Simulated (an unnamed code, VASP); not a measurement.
**Cd3O2 in VASP and in the unnamed code**

INCAR

```
SYSTEM = Cd3O2
PREC = Accurate
ENCUT = 600
EDIFF = 1E-7
ISMEAR = 0
SIGMA = 0.2
LREAL = .FALSE.
LASPH = .TRUE.
NELM = 120
ALGO = Normal
ISIF = 3
LWAVE = .FALSE.
LCHARG = .FALSE.
GGA = PE
IBRION = 2
NSW = 36
EDIFFG = -0.08
GGA_COMPAT = .FALSE.
NELMIN = 4
```

The input KPOINTS:

```
regular mesh
0
G
  3 3 3
  0 0 0
```

POSCAR

```
Cd3O2
1.0
   -3.6992482400      3.6992482400      3.6992482400
    3.6992482400     -3.6992482400      3.6992482400
    3.6992482400      3.6992482400     -3.6992482400
Cd O
6 4
Direct
    0.0000000000      0.7425044000      0.7425044000
    0.0000000000      0.2574956000      0.2574956000
    0.7425044000      0.0000000000      0.7425044000
    0.2574956000      0.0000000000      0.2574956000
    0.7425044000      0.7425044000      0.0000000000
    0.2574956000      0.2574956000      0.0000000000
    0.0000000000      0.5000000000      0.5000000000
    0.5000000000      0.0000000000      0.5000000000
    0.5000000000      0.5000000000      0.0000000000
    0.0000000000      0.0000000000      0.0000000000
```

Input for the unnamed code:

```yaml
crystal:
  lattice:
    - [-3.69924824, 3.69924824, 3.69924824]
    - [3.69924824, -3.69924824, 3.69924824]
    - [3.69924824, 3.69924824, -3.69924824]
  atoms:
    - { symbol: Cd, position: [0.0, 0.7425044, 0.7425044] }
    - { symbol: Cd, position: [0.0, 0.2574956, 0.2574956] }
    - { symbol: Cd, position: [0.7425044, 0.0, 0.7425044] }
    - { symbol: Cd, position: [0.2574956, 0.0, 0.2574956] }
    - { symbol: Cd, position: [0.7425044, 0.7425044, 0.0] }
    - { symbol: Cd, position: [0.2574956, 0.2574956, 0.0] }
    - { symbol: O, position: [0.0, 0.5, 0.5] }
    - { symbol: O, position: [0.5, 0.0, 0.5] }
    - { symbol: O, position: [0.5, 0.5, 0.0] }
    - { symbol: O, position: [0.0, 0.0, 0.0] }
basis:
  ecutwfc: 420
kpoints:
  mp_grid: { grid: [3, 3, 3] }
hamiltonian:
  xc: pbe
scf:
  occupations: { method: gaussian, width: 0.2 }
  lower_state_search: "off"
output:
  forces: true
  stress: true
  eigenvalues: true
relax:
  adjacent_minimum: "off"
  f_tol: 0.08
  max_steps: 16
  cell: { stress_tol: 0.8 }
```

Alike in both runs: task relaxation of cell and atoms; functional PBE; k mesh 3 × 3 × 3; occupations gaussian, width 0.2 eV; no spin polarisation.

|  | VASP | unnamed code |
| --- | --- | --- |
| version | VASP 6.6.1 | unnamed code |
| potentials or method | VASP PAW PBE potentials, release 64 (Cd, O) | scalar-relativistic, plane waves, PAW |
| plane-wave cutoff (eV) | 600 | 420 |
| valence electrons in the cell | 96 | 144 |

|  | VASP | unnamed code | unnamed code less VASP |
| --- | --- | --- | --- |
| gap on the k mesh at the Fermi level, each at its own relaxed structure (eV) | none | none | - |
| relaxed volume (Å³/atom) | 32.70 | 32.93 | +0.236 |
| relaxed length of the cell vector where the two differ most in proportion (Å) | 7.517 | 7.535 | +0.0180 |

A gap of «none» marks a metal or a gap that the smearing closes. VASP's potentials hold 96 valence electrons a cell and the unnamed code's 144, so a difference there can come from the potentials and not from the codes.

The k mesh is coarse, so the values compare programs but aren't converged. Noted on VASP's run: the volume moved by over 15 %.

Time and hardware:

|  | VASP | unnamed code |
| --- | --- | --- |
| wall time | not given | 64 s |
| run on | 1 core | 1 thread |
| processor | Intel Xeon 8259CL | Arm Neoverse V2 |
| launch command | `mpirun -np 1 vasp_std > vasp.out` | `dft run input.yaml --threads 1 --pin off --max-ram 2560MiB --backend cpu --events-out ev --progress --plain --runs-dir out` |

Each time is that of a single run on a host shared with other jobs, which can slow it. The unnamed code's time covers its whole relaxation, of 10 steps. The unnamed code was a development build. These times show the scale of the cost.
